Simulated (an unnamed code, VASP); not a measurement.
One calculation of ZnSe, two programs

```
CELL_PARAMETERS angstrom
3.33594 0.00000 0.00000
0.00000 3.33594 0.00000
0.00000 0.00000 3.33594
ATOMIC_POSITIONS crystal
Zn 0.50000 0.50000 0.50000
Se 0.00000 0.00000 0.00000
```

Alike in both runs: functional PBE; k mesh 5 × 5 × 5; occupations methfessel-paxton of order 1, width 0.05 eV; no spin polarisation.

The unnamed code relaxed the structure, and its values are those at the end. VASP's run is a single point on that final structure, the one shown.

|  | VASP | unnamed code |
| --- | --- | --- |
| version | VASP 6.6.1 | unnamed code |
| potentials or method | VASP PAW PBE potentials, release 64 (Zn, Se), cutoff 500 eV | PAW plane waves |
| valence electrons in the cell | 18 | 28 |

```csv
,VASP,unnamed code,unnamed code less VASP
gap on the k mesh at the Fermi level (eV),none,none,-
pressure (GPa),0.1,0.0,-0.15
```

A gap of «none» marks a metal or a gap that the smearing closes. With one functional, cell and mesh, what is left measures potentials, basis and numerics. VASP's potentials hold 18 valence electrons a cell and the unnamed code's 28, so a difference there can come from the potentials and not from the codes. The unnamed code's warnings: end state compared.

The k mesh is coarse, so the values compare programs but aren't converged.

Cost of the runs:

|  | unnamed code | VASP |
| --- | --- | --- |
| wall time | 3 s | not given |
| run on | 1 thread | 1 core |
| processor | Intel Xeon 6975P-C (Granite Rapids) | Intel Xeon 6975P-C (Granite Rapids) |
| launch command | `dft run input.yaml --threads 1 --pin off --max-ram 2560MiB --backend cpu --events-out ev --progress --plain --runs-dir out` | `mpirun -np 1 vasp_std > vasp.out` |

Each time is that of a single run on a host shared with other jobs, which can slow it. The unnamed code's time covers its whole relaxation, of 7 steps. The unnamed code was a development build. These times show the scale of the cost.
